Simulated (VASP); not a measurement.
# MnSb: single point with PBE

The system is MnSb.

```
Mn Sb
1.0
     3.47222    0.00000    0.00000
     0.00000    3.47222    0.00000
     0.00000    0.00000    3.47222
Mn Sb
1 1
Direct
  0.00000 0.00000 0.00000
  0.50000 0.50000 0.50000
```

```json
{
 "Program": "VASP 6.6.1",
 "Task": "single point",
 "Functional": "PBE",
 "Potentials or basis": "VASP PAW PBE potentials, release 64 (Mn_pv, Sb)",
 "Cutoff": "520 eV",
 "k mesh": "12 × 12 × 12",
 "Occupations": "gaussian, width 0.1 eV",
 "Spin": "no spin polarisation",
 "Dipole correction": "no",
 "Further INCAR settings": "ALGO = Normal; EDIFF = 1e-07; NBANDS = 16"
}
```

* Pressure: -20.2 GPa
* Band gap on the k mesh: zero (bands 9 and 10 overlap by 0.61 eV)

Levels at points of the mesh, in eV from the Fermi level:
| k point | band 6 | band 7 | band 8 | band 9 | band 10 | band 11 | band 12 | band 13 |
| --- | --- | --- | --- | --- | --- | --- | --- | --- |
| (0.00, 0.00, 0.00) | -1.22 | -0.01 | -0.01 | -0.01 | 0.90 | 0.90 | 0.90 | 3.82 |
| (0.50, 0.00, 0.00) | -1.09 | -1.09 | -0.95 | 0.01 | 0.42 | 4.08 | 4.08 | 6.19 |
| (0.50, 0.50, 0.00) | -3.94 | -1.58 | -0.39 | -0.39 | 0.38 | 0.43 | 1.54 | 3.75 |
| (0.50, 0.50, 0.50) | -3.63 | -3.63 | 0.40 | 0.40 | 1.96 | 1.96 | 1.96 | 2.11 |

Run time: 51 s on 1 thread of Intel(R) Xeon(R) Platinum 8259CL CPU @ 2.50GHz (Skylake/Cascade Lake), on a shared host, peak memory 0.2 GiB.

Caveat: the cell stands under tension; spin-orbit coupling is left out, which moves the levels of the heavy elements; the run has no spin polarisation. Spin polarisation is off, so any magnetic state and its effect on volume and gap are missing.
